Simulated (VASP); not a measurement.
Here is a VASP 6.6.1 calculation.

File INCAR:

```
  PREC = Accurate
  ENCUT = 520
  EDIFF = 1E-6
  ISMEAR = 0
  SIGMA = 0.05
  LREAL = False
  LASPH = True
  NELM = 150
  ALGO = Normal
  ISIF = 2
  LWAVE = False
  LCHARG = False
  LMAXMIX = 4
  LDAU = True
  LDAUTYPE = 2
  LDAUL = 2 -1
  LDAUU = 4 0
  LDAUJ = 0 0
  LDAUPRINT = 1
  GGA = PE
  IVDW = 12
  NBANDS = 19
```

Contents of KPOINTS:

```
Automatic mesh
0
Gamma
  12 12 12
```

Contents of POSCAR:

```
TiO2
1.0
    1.3841592348      0.7991447068      5.0861392470
   -1.3841592348      0.7991447068      5.0861392470
    0.0000000000     -1.5982894137      5.0861392470
Ti O
1 2
Direct
    0.0000000000      0.0000000000      0.0000000000
    0.6017580785      0.6017580785      0.6017580785
    0.3982419215      0.3982419215      0.3982419215
```

Potentials or basis: VASP PAW PBE potentials, release 64 (Ti_sv, O).

Launch:

```console
$ cat potpaw_PBE.64/Ti_sv/POTCAR potpaw_PBE.64/O/POTCAR > POTCAR
$ mpirun -np 1 vasp_std > vasp.out
```

What does it give for the pressure?

46.9 GPa.

Predict the band gap on the k mesh.

3.55 eV (least direct gap 3.96 eV).

What does it give for the largest force?

2.322 eV/Å.

Predict the dispersion energy per atom.

-0.221 eV.

Stress tensor (GPa, compression positive):
```
60.37  0.00  0.00
 0.00 60.37  0.00
 0.00  0.00 19.88
```

Caveat: the stress differs along the axes, from 20 to 60 GPa; forces of over 1 eV/Å act on the atoms, so gaps and moduli don't describe the material at rest. A k mesh can miss the band edges.

The PBE+D3(BJ)+U single point behind this (3 atoms in its input) took 1.9 min of wall time on one MPI rank of Intel Xeon 6975P-C (Granite Rapids). The host was shared with other jobs, which can slow a run.
